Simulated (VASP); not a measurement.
# Al2O3 (R3m) in VASP: further runs

The runs below take Al2O3 through single point, with LDA.

Everything below comes from runs of VASP 6.6.1. Logs are shortened: lines on timing, memory, paths and dates and some standing lists are left out, and cuts for length are marked.

## 1. The cell of the first run

The structure is trigonal, space group R3m (No. 160). The conventional cell has a = 3.051 Å, b = 3.051 Å, c = 17.584 Å, α = 90.00°, β = 90.00°, γ = 120.00°. Within 2.6 Å of Al (site symmetry 3m) lie 6 O at 1.99 to 2.02 Å. Within 2.3 Å of Al (site symmetry 3m) lie 5 O at 1.76 to 1.99 Å. O (site symmetry 3m) has 3 Al at 1.76 Å within 2.3 Å. Within 2.7 Å of O (site symmetry 3m) lie 4 Al at 1.95 to 2.02 Å and 6 O at 2.60 to 2.65 Å. Within 2.7 Å of O (site symmetry 3m) lie 4 Al at 1.99 Å and 6 O at 2.60 to 2.64 Å.

## 2. Single point, LDA

Input file INCAR:

```
ALGO = Normal ; EDIFF = 1E-6
ENCUT = 600 ; GGA_COMPAT = False
ISIF = 2 ; ISMEAR = 0
LASPH = True ; LCHARG = False
LREAL = False ; LWAVE = False
NBANDS = 20 ; NELM = 120
PREC = Accurate ; SIGMA = 0.01
```

Input file KPOINTS:

```
k-points
0
Gamma
  7 7 7
```

Input file POSCAR:

```
Al2O3
1.0
    1.5254483082      0.8807176071      5.8612630348
   -1.5254483082      0.8807176071      5.8612630348
    0.0000000000     -1.7614352143      5.8612630348
Al O
2 3
Direct
    0.8070600000      0.8070600000      0.8070600000
    0.3067400000      0.3067400000      0.3067400000
    0.9718300000      0.9718300000      0.9718300000
    0.4178800000      0.4178800000      0.4178800000
    0.1934900000      0.1934900000      0.1934900000
```

Potentials or basis: VASP PAW LDA potentials, release 64 (Al, O).

Run with:

```
cat potpaw_LDA.64/Al/POTCAR potpaw_LDA.64/O/POTCAR > POTCAR
mpirun -np 1 vasp_std > vasp.out
```

OUTCAR:

```text
EDIFF = 1E-6
   ENCUT = 600
   ISIF = 2
   ISMEAR = 0
   LASPH = True
   LREAL = False
   NELM = 120
   PREC = Accurate

 ion  position               nearest neighbor table
   1  0.807  0.807  0.807-   5 1.99   5 1.99   5 1.99   4 2.02   4 2.02   4 2.02
   2  0.307  0.307  0.307-   3 1.76   3 1.76   3 1.76   4 1.95   5 1.99
   3  0.972  0.972  0.972-   2 1.76   2 1.76   2 1.76
   4  0.418  0.418  0.418-   2 1.95   1 2.02   1 2.02   1 2.02
   5  0.193  0.193  0.193-   2 1.99   1 1.99   1 1.99   1 1.99

  LATTYP: Found a trigonal (rhomboedric) cell.
 ALAT       =     6.1202173497
 COS(alpha) =     0.8757514596

  Lattice vectors:

 A1 = (   1.5254483082,   0.8807176071,   5.8612630348)
 A2 = (  -1.5254483082,   0.8807176071,   5.8612630348)
 A3 = (   0.0000000000,  -1.7614352143,   5.8612630348)

Analysis of symmetry for initial positions (statically):
=====================================================================
 Subroutine PRICEL returns:
 Original cell was already a primitive cell.

 Routine SETGRP: Setting up the symmetry group for a
 trigonal (rhombohedral) supercell.

 Subroutine GETGRP returns: Found  6 space group operations
 (whereof  6 operations were pure point group operations)
 out of a pool of 12 trial point group operations.

The static configuration has the point symmetry C_3v.

Analysis of symmetry for dynamics (positions and initial velocities):
=====================================================================
 Subroutine PRICEL returns:
 Original cell was already a primitive cell.

 Routine SETGRP: Setting up the symmetry group for a
 trigonal (rhombohedral) supercell.

 Subroutine GETGRP returns: Found  6 space group operations
 (whereof  6 operations were pure point group operations)
 out of a pool of 12 trial point group operations.

The dynamic configuration has the point symmetry C_3v.

 Subroutine INISYM returns: Found  6 space group operations
 (whereof  6 operations are pure point group operations),
 and found     1 'primitive' translations

----------------------------------------------------------------------------------------

                                     Primitive cell

  volume of cell :      47.2473

  direct lattice vectors                    reciprocal lattice vectors
     1.525448308  0.880717607  5.861263035     0.327772496  0.189239622  0.056870564
    -1.525448308  0.880717607  5.861263035    -0.327772496  0.189239622  0.056870564
     0.000000000 -1.761435214  5.861263035     0.000000000 -0.378479243  0.056870564

  length of vectors
     6.120217350  6.120217350  6.120217184     0.382727977  0.382727977  0.382728100

  position of ions in fractional coordinates (direct lattice)
     0.807060000  0.807060000  0.807060000
     0.306740000  0.306740000  0.306740000
     0.971830000  0.971830000  0.971830000
     0.417880000  0.417880000  0.417880000
     0.193490000  0.193490000  0.193490000

  ion indices of the primitive-cell ions
   primitive index   ion index
                 1           1
                 2           2
                 3           3
                 4           4
                 5           5

----------------------------------------------------------------------------------------

 KPOINTS: k-points

Automatic generation of k-mesh.
 Grid dimensions read from file:
 generate k-points for:    7    7    7

 Generating k-lattice:

  Cartesian coordinates                     Fractional coordinates (reciprocal lattice)
     0.046824642  0.027034232  0.008124366     0.142857143  0.000000000 -0.000000000
    -0.046824642  0.027034232  0.008124366     0.000000000  0.142857143 -0.000000000
     0.000000000 -0.054068463  0.008124366    -0.000000000 -0.000000000  0.142857143

  Length of vectors
     0.054675425  0.054675425  0.054675443

  Shift w.r.t. Gamma in fractional coordinates (k-lattice)
     0.000000000  0.000000000  0.000000000

 Subroutine IBZKPT returns following result:
 ===========================================

 Found     44 irreducible k-points:

 Following reciprocal coordinates:
            Coordinates               Weight
  0.000000  0.000000  0.000000      1.000000
  0.142857 -0.000000  0.000000      6.000000
  0.285714 -0.000000 -0.000000      6.000000
  0.428571 -0.000000 -0.000000      6.000000
  0.142857  0.142857  0.000000      6.000000
  0.285714  0.142857 -0.000000     12.000000
[... 16 lines left out ...]
  0.285714  0.285714  0.142857      6.000000
  0.428571  0.285714  0.142857     12.000000
 [... further k-points ...]
   k-points           NKPTS =     44   k-points in BZ     NKDIM =     44   number of bands    NBANDS=     20
   number of dos      NEDOS =    301   number of ions     NIONS =      5
   total plane-waves  NPLWV = 125000
   dimension x,y,z NGX =    50 NGY =   50 NGZ =   50
   dimension x,y,z NGXF=   100 NGYF=  100 NGZF=  100
   ions per type =               2   3
   NGX,Y,Z   is equivalent  to a cutoff of  13.58, 13.58, 13.58 a.u.
   NGXF,Y,Z  is equivalent  to a cutoff of  27.16, 27.16, 27.16 a.u.
 SYSTEM =  unknown system
   PREC   = accura    normal or accurate (medium, high low for compatibility)
   ISTART =      0    job   : 0-new  1-cont  2-samecut
   ICHARG =      2    charge: 1-file 2-atom 10-const
   ISPIN  =      1    spin polarized calculation?
   LNONCOLLINEAR =      F non collinear calculations
   LSORBIT =      F    spin-orbit coupling
   LASPH  =      T    aspherical Exc in radial PAW
   ENCUT  =  600.0 eV  44.10 Ry    6.64 a.u.  12.22 12.22 12.22*2*pi/ulx,y,z
   NELM   =    120;   NELMIN=  2; NELMDL= -5     # of ELM steps
   EDIFF  = 0.1E-05   stopping-criterion for ELM
   LREAL  =      F    real-space projection
   EDIFFG = 0.1E-04   stopping-criterion for IOM
   NSW    =      0    number of steps for IOM
   IBRION =     -1    ionic relax: 0-MD 1-quasi-New 2-CG
   NFREE  =      0    steps in history (QN), initial steepest desc. (CG)
   ISIF   =      2    stress and relaxation
   ISYM   =      2    0-nonsym 1-usesym 2-fastsym
   POTIM  = 0.5000    time-step for ionic-motion
   TEBEG  =    0.0;   TEEND  =   0.0 temperature during run
   PSTRESS=    0.0 pullay stress
   NELECT =      24.0000    total number of electrons
   NUPDOWN=      -1.0000    fix difference up-down
   EMIN   =  10.00;   EMAX   =-10.00  energy-range for DOS
   EFERMI =   0.00;   METHOD = LEGACY
   ISMEAR =     0;   SIGMA  =   0.01  broadening in eV -4-tet -1-fermi 0-gaus
   EFERMI_NEDOS =   21; number of points for ismear=-14 and -15
   IALGO  =     38    algorithm
   IMIX   =      4    mixing-type and parameters
     AMIX     =   0.40;   BMIX     =  1.00
     AMIX_MAG =   1.60;   BMIX_MAG =  1.00
  volume/ion in A,a.u.               =       9.45        63.77
  Fermi-wavevector in a.u.,A,eV,Ry     =   1.306230  2.468417 23.214766  1.706237
  Thomas-Fermi vector in A             =   2.437046
   LORBIT       =      0    0 simple, 1 ext, 2 COOP (PROOUT), +10 PAW based schemes
   GGA     = CA    functional components
   LHFCALC =     F    Hartree Fock is set to
   AEXX    =    0.0000 exact exchange contribution
   IVDW    =     0    specifies the selected vdW correction
   LEPSILON=     F    determine dielectric tensor
   LRPA    =     F    only Hartree local field effects (RPA)
 non-spin polarized calculation
 Gauss-broadening in eV      SIGMA  =   0.01
  energy-cutoff  :      600.00
  volume of cell :       47.25
 maximum number of plane-waves:      1597
 NGX is ok and might be reduce to    50
   NGX = 25   NGY = 25   NGZ = 25

 number of electron      23.9999999 magnetization

 Free energy of the ion-electron system (eV)
  ---------------------------------------------------
  ext. energy  EPLUGINS =         0.00000000
  ---------------------------------------------------
  free energy    TOTEN  =       -40.85726119 eV

  energy without entropy =      -40.85726119  energy(sigma->0) =      -40.85726119

 E-fermi :   5.5316     XC(G=0): -11.6051

 val. band max:        5.4725511281   @ k =   0.0000   0.0000   0.0000
 cond. band min:       9.2679387955   @ k =   0.0000   0.0000   0.0000
 fundamental gap:      3.7953876674
 Fermi energy:         5.5315558201

 k-point     1 :       0.0000    0.0000    0.0000
  band No.  band energies     occupation
      1     -13.7917      2.00000
      2     -12.0788      2.00000
      3     -10.9574      2.00000
      4       0.5887      2.00000
      5       1.1580      2.00000
      6       1.6979      2.00000
[... 12 lines left out ...]
     19      18.7529      0.00000
     20      18.7529      0.00000

 k-point     2 :       0.1429   -0.0000    0.0000
  band No.  band energies     occupation
      1     -13.5940      2.00000
      2     -11.9672      2.00000
      3     -10.8811      2.00000
      4       0.0792      2.00000
      5       0.9923      2.00000
      6       1.5735      2.00000
[... 12 lines left out ...]
     19      18.5851      0.00000
     20      19.2437      0.00000

 k-point     3 :       0.2857   -0.0000   -0.0000
  band No.  band energies     occupation
      1     -13.0923      2.00000
      2     -11.6810      2.00000
      3     -10.7585      2.00000
      4      -0.9183      2.00000
      5       0.4481      2.00000
      6       1.2818      2.00000
[... 12 lines left out ...]
     19      18.8223      0.00000
     20      19.3752      0.00000

 k-point     4 :       0.4286   -0.0000   -0.0000
  band No.  band energies     occupation
      1     -12.6068      2.00000
      2     -11.3595      2.00000
      3     -10.7888      2.00000
      4      -1.6781      2.00000
      5      -0.0551      2.00000
      6       0.6227      2.00000
[... 12 lines left out ...]
     19      18.8013      0.00000
     20      19.7736      0.00000

 k-point     5 :       0.1429    0.1429    0.0000
  band No.  band energies     occupation
      1     -13.5834      2.00000
      2     -12.0059      2.00000
      3     -10.8501      2.00000
      4       0.0630      2.00000
      5       0.9553      2.00000
      6       1.5647      2.00000
[... 12 lines left out ...]
     19      18.6773      0.00000
     20      19.2875      0.00000

 k-point     6 :       0.2857    0.1429   -0.0000
  band No.  band energies     occupation
      1     -13.2259      2.00000
      2     -11.8206      2.00000
      3     -10.7430      2.00000
      4      -0.5115      2.00000
      5       0.6000      2.00000
      6       0.9936      2.00000
[... 12 lines left out ...]
     19      18.8168      0.00000
     20      18.9540      0.00000

 k-point     7 :       0.4286    0.1429    0.0000
  band No.  band energies     occupation
      1     -12.7222      2.00000
      2     -11.4811      2.00000
      3     -10.7319      2.00000
      4      -1.2195      2.00000
      5       0.0947      2.00000
      6       0.6521      2.00000
[... 12 lines left out ...]
     19      18.2832      0.00000
     20      19.4775      0.00000
[... 277 lines left out ...]
 k-point    20 :      -0.4286    0.1429    0.1429
  band No.  band energies     occupation
      1     -12.5935      2.00000
      2     -11.3843      2.00000
      3     -10.7835      2.00000
      4      -1.6183      2.00000
      5      -0.0530      2.00000
      6       0.7207      2.00000
[... 12 lines left out ...]
     19      18.6535      0.00000
     20      19.7839      0.00000

 k-point    21 :      -0.2857    0.1429    0.1429
  band No.  band energies     occupation
      1     -12.6097      2.00000
      2     -11.3564      2.00000
      3     -10.7863      2.00000
      4      -1.6832      2.00000
      5      -0.2560      2.00000
      6       0.7872      2.00000
[... 12 lines left out ...]
     19      18.6089      0.00000
     20      19.8096      0.00000

 k-point    22 :      -0.1429    0.1429    0.1429
  band No.  band energies     occupation
      1     -13.0979      2.00000
      2     -11.6655      2.00000
      3     -10.7669      2.00000
      4      -0.9374      2.00000
      5       0.3348      2.00000
      6       1.2824      2.00000
[... 12 lines left out ...]
     19      18.4696      0.00000
     20      19.1773      0.00000

 k-point    23 :       0.2857    0.2857    0.1429
  band No.  band energies     occupation
      1     -13.5169      2.00000
      2     -12.2058      2.00000
      3     -10.7012      2.00000
      4      -0.0279      2.00000
      5       0.9128      2.00000
      6       1.5530      2.00000
[... 12 lines left out ...]
     19      18.8851      0.00000
     20      19.2815      0.00000

 k-point    24 :       0.4286    0.2857    0.1429
  band No.  band energies     occupation
      1     -13.1651      2.00000
      2     -11.9827      2.00000
      3     -10.6378      2.00000
      4      -0.3496      2.00000
      5       0.4988      2.00000
      6       1.1338      2.00000
[... 12 lines left out ...]
     19      18.8875      0.00000
     20      19.0707      0.00000

 [... further k-points ...]

------------------------ aborting loop because EDIFF is reached ----------------------------------------

  FORCE on cell =-STRESS in cart. coord.  units (eV):
  Direction    XX          YY          ZZ          XY          YZ          ZX
  --------------------------------------------------------------------------------------
  -------------------------------------------------------------------------------------
  Total       -4.0118423     -4.0118388     -3.8252920      0.0000000      0.0000000      0.0000000
  in kB     -136.0434996   -136.0433809   -129.7174916      0.0000000      0.0000000      0.0000000
  external PRESSURE =    -133.9347907 kB  Pullay stress =       0.0000000 kB

 VOLUME and BASIS-vectors are now :
 -----------------------------------------------------------------------------
  energy-cutoff  :      600.00
  volume of cell :       47.25
      direct lattice vectors                 reciprocal lattice vectors
     1.525448308  0.880717607  5.861263035     0.327772496  0.189239622  0.056870564
    -1.525448308  0.880717607  5.861263035    -0.327772496  0.189239622  0.056870564
     0.000000000 -1.761435214  5.861263035     0.000000000 -0.378479243  0.056870564

 POSITION                                       TOTAL-FORCE (eV/Angst)
 -----------------------------------------------------------------------------------
      0.00000     -0.00000     14.19117         0.000000      0.000000     -0.005289
      0.00000     -0.00000      5.39365         0.000000     -0.000000      0.018330
      0.00000     -0.00000     17.08845         0.000000     -0.000000      0.005089
      0.00000     -0.00000      7.34791         0.000000     -0.000000      0.093901
      0.00000     -0.00000      3.40229         0.000000      0.000000     -0.112031
 -----------------------------------------------------------------------------------
    total drift:                               -0.000000     -0.000048     -0.000110

  FREE ENERGIE OF THE ION-ELECTRON SYSTEM (eV)
  ---------------------------------------------------
  free  energy   TOTEN  =       -40.8572611927 eV

  energy  without entropy=      -40.8572611927  energy(sigma->0) =      -40.85726119
```

Run time: 4.5 min. Hardware: 1 thread of Intel Xeon 8259CL, shared host; peak memory 0.27 GiB.

What came out:

| Item | Value |
| --- | --- |
| Free energy | -40.8573 eV |
| Pressure | -13.4 GPa |
| Largest force | 0.112 eV/Å |
| Band gap on the k mesh | 3.80 eV |

Forces in eV/Å, atoms in the order of the input:
```
Al   0.000  0.000 -0.005
Al   0.000  0.000  0.018
O    0.000  0.000  0.005
O    0.000  0.000  0.094
O    0.000  0.000 -0.112
```

Caveat: the cell stands under tension; an odd mesh through Γ misses points on the zone boundary, where band edges can lie.

## 3. Single point, LDA

This run uses another cell than the first one, of 9.67 Å³/atom.

Input file INCAR:

```
  PREC = Accurate
  ENCUT = 600
  EDIFF = 1E-6
  ISMEAR = 0
  SIGMA = 0.01
  LREAL = False
  LASPH = True
  NELM = 120
  ALGO = Normal
  ISIF = 2
  LWAVE = False
  LCHARG = False
  NBANDS = 20
  GGA_COMPAT = False
```

Input file KPOINTS:

```
regular mesh
0
Gamma
  7 7 7
```

POSCAR: that of step 2 with these lines changed.

```diff
@@ -2,5 +2,5 @@
 1.0
-    1.5254483082      0.8807176071      5.8612630348
-   -1.5254483082      0.8807176071      5.8612630348
-    0.0000000000     -1.7614352143      5.8612630348
+    1.5374602067      0.8876526770      5.9074166125
+   -1.5374602067      0.8876526770      5.9074166125
+    0.0000000000     -1.7753053540      5.9074166125
 Al O
```

Potentials or basis: VASP PAW LDA potentials, release 64 (Al, O).

Run with:

```
cat potpaw_LDA.64/Al/POTCAR potpaw_LDA.64/O/POTCAR > POTCAR
mpirun -np 1 vasp_std > vasp.out
```

It took 4.7 min on 1 thread of Intel Xeon 8259CL, shared host; peak memory 0.27 GiB.

It converged, with:

* Free energy: -40.7519 eV
* Pressure: -17.5 GPa
* Largest force: 0.164 eV/Å
* Band gap on the k mesh: 3.59 eV

Forces on the atoms (eV/Å):
```
Al   0.000  0.000  0.001
Al   0.000  0.000  0.025
O    0.000  0.000  0.008
O    0.000  0.000  0.129
O    0.000  0.000 -0.164
```

Stress tensor (GPa, compression positive):
```
-18.02   0.00   0.00
  0.00 -18.02   0.00
  0.00   0.00 -16.56
```

Levels at points of the mesh, in eV from the valence-band top:
| k point | band 8 | band 9 | band 10 | band 11 | band 12 | band 13 | band 14 | band 15 | band 16 | band 17 |
| --- | --- | --- | --- | --- | --- | --- | --- | --- | --- | --- |
| (0.00, 0.00, 0.00) | -1.73 | -1.73 | -0.94 | -0.94 | 0.00 | 3.59 | 6.98 | 7.21 | 11.66 | 11.66 |

Caveat: the cell stands under tension; an odd mesh through Γ misses points on the zone boundary, where band edges can lie.

## 4. Single point, LDA

This run uses another cell than the first one, of 9.90 Å³/atom.

Input file INCAR:

```
PREC     = Accurate       # precision mode
ENCUT    = 600            # plane-wave cutoff, eV
EDIFF    = 1E-6           # SCF threshold, eV
ISMEAR   = 0              # smearing method
SIGMA    = 0.01           # smearing width, eV
LREAL    = F              # projectors in reciprocal space
LASPH    = T              # aspherical terms in the spheres
NELM     = 120            # most SCF steps
ALGO     = Normal         # electronic algorithm
ISIF     = 2              # what is computed and relaxed
LWAVE    = F              # write WAVECAR
LCHARG   = F              # write CHGCAR
GGA      = CA             # functional
NBANDS   = 20             # bands
GGA_COMPAT= F
```

KPOINTS is that of step 3.

POSCAR: that of step 3 with these lines changed.

```diff
@@ -2,5 +2,5 @@
 1.0
-    1.5374602067      0.8876526770      5.9074166125
-   -1.5374602067      0.8876526770      5.9074166125
-    0.0000000000     -1.7753053540      5.9074166125
+    1.5492872885      0.8944810428      5.9528600646
+   -1.5492872885      0.8944810428      5.9528600646
+    0.0000000000     -1.7889620857      5.9528600646
 Al O
```

Run with:

```
cat potpaw_LDA.64/Al/POTCAR potpaw_LDA.64/O/POTCAR > POTCAR
mpirun -np 1 vasp_std > vasp.out
```

It took 3.9 min on 1 thread of Intel Xeon 8259CL, shared host; peak memory 0.27 GiB.

Results (log left out):

```yaml
Free_energy: -40.6192 eV
Pressure: -21.2 GPa
Largest_force: 0.211 eV/Å
Band_gap_on_the_k_mesh: 3.40 eV
```

Forces in eV/Å, atoms in the order of the input:
```
Al   0.000  0.000  0.007
Al   0.000  0.000  0.032
O    0.000  0.000  0.011
O    0.000  0.000  0.161
O    0.000  0.000 -0.211
```

Stress tensor (GPa, compression positive):
```
-21.90   0.00   0.00
  0.00 -21.90   0.00
  0.00   0.00 -19.69
```

Levels at points of the mesh, in eV from the valence-band top:
| k point | band 9 | band 10 | band 11 | band 12 | band 13 | band 14 | band 15 | band 16 |
| --- | --- | --- | --- | --- | --- | --- | --- | --- |
| (0.00, 0.00, 0.00) | -1.67 | -0.91 | -0.91 | 0.00 | 3.40 | 6.79 | 7.09 | 11.49 |

Caveat: the cell stands under tension; an odd mesh through Γ misses points on the zone boundary, where band edges can lie.

## 5. The runs side by side

```tsv
cell	gap on the mesh (eV)	pressure (GPa)	largest force (eV/Å)
a = 6.120 Å, angles 28.9°, 5 atoms	3.80	-13.4	0.11
a = 6.168 Å, angles 28.9°, 5 atoms	3.59	-17.5	0.16
a = 6.216 Å, angles 28.9°, 5 atoms	3.40	-21.2	0.21
```

Alike in all rows: task single point; level LDA; potentials or basis VASP PAW LDA potentials, release 64 (Al, O); no spin polarisation; k mesh 7 × 7 × 7; cutoff (eV) 600; smearing gaussian 0.01 eV.

Caveats: the cell stands under tension; an odd mesh through Γ misses points on the zone boundary, where band edges can lie.

Absolute energies hang on the potentials; compare differences alone.
